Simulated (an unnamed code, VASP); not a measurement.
# Ca in VASP and in the unnamed code

INCAR

```
PREC = Accurate ; ENCUT = 600
EDIFF = 1E-7 ; ISMEAR = -1
SIGMA = 0.1 ; LREAL = False
LASPH = True ; NELM = 80
ALGO = Normal ; ISIF = 3
LWAVE = False ; LCHARG = False
GGA = PE ; IVDW = 12
IBRION = 2 ; NSW = 80
EDIFFG = -0.01
```

File KPOINTS:

```
regular mesh
0
Gamma
  12 12 12
```

The input POSCAR:

```
Ca
1.0
    2.6150000000      0.0000000000      0.0000000000
    0.0000000000      2.6150000000      0.0000000000
    0.0000000000      0.0000000000      2.6150000000
Ca
1
Direct
    0.0000000000      0.0000000000      0.0000000000
```

Input for the unnamed code:

```yaml
crystal:
  lattice:
    - [2.615, 0.0, 0.0]
    - [0.0, 2.615, 0.0]
    - [0.0, 0.0, 2.615]
  atoms:
    - { symbol: Ca, position: [0.0, 0.0, 0.0] }
kpoints:
  mp_grid:
    grid: [12, 12, 12]
hamiltonian:
  xc: pbe
  dispersion: d3bj
scf:
  occupations:
    method: fermi_dirac
    width: 0.1
relax:
  f_tol: 0.01
  max_steps: 60
  cell: {}
```

Alike in both runs: task relaxation of cell and atoms; functional PBE; dispersion D3(BJ); k mesh 12 × 12 × 12; occupations fermi-dirac, width 0.1 eV; no spin polarisation.

|  | VASP | unnamed code |
| --- | --- | --- |
| version | VASP 6.6.1 | unnamed code |
| potentials or method | VASP PAW PBE potentials, release 64 (Ca_sv), cutoff 600 eV | plane waves, PAW |
| valence electrons in the cell | 10 | 10 |

VASP gave:

```
relaxed volume (Å³/atom)                                                      : 39.97
relaxed length of the cell vector where the two differ most in proportion (Å) : 3.419
```

**Question.** Estimate the unnamed code's values.

**Answer.** Relaxed volume (Å³/atom): 40.38; relaxed length of the cell vector where the two differ most in proportion (Å): 3.431.

Noted on VASP's run: the volume moved by over 15 %.

Cost of the runs:

- unnamed code: 10 s of wall time on 1 thread of an Arm Neoverse V2.

Each run was timed once on a shared host, so it is rough. The unnamed code's time covers its whole relaxation, of 11 steps. The unnamed code was a development build.
